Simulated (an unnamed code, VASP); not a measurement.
# Two plane-wave programs on Rb

```
Rb
1.0
     0.00000    3.47781    3.47781
     3.47781    0.00000    3.47781
     3.47781    3.47781    0.00000
Rb
1
Direct
  0.00000 0.00000 0.00000
```

Alike in both runs: task single point; functional r2SCAN; k mesh 9 × 9 × 9; occupations fermi-dirac, width 0.1 eV; no spin polarisation.

|  | VASP | unnamed code |
| --- | --- | --- |
| version | VASP 6.6.1 | unnamed code |
| potentials or method | VASP PAW PBE potentials, release 64 (Rb_sv) | plane waves (500 eV) with PAW, scalar-relativistic |
| plane-wave cutoff (eV) | 550 | 500 |
| valence electrons in the cell | 9 | 9 |

|  | VASP | unnamed code | unnamed code less VASP |
| --- | --- | --- | --- |
| pressure (GPa) | 0.4 | 0.4 | -0.01 |

VASP's potentials were made for PBE, not for r2SCAN. The functional is the same, so the differences come from potentials, cutoffs and numerics.

Cost of the runs:

- unnamed code: 7.6 s of wall time on 1 thread of an Intel Xeon Platinum 8259CL (Skylake/Cascade Lake), started by `dft run input.yaml --threads 1 --pin off --max-ram 3584MiB --backend cpu --events-out ev --progress --plain --runs-dir out`.

Each run was timed once on a shared host, so it is rough. A run may also have computed things that aren't shown. The unnamed code was a development build.
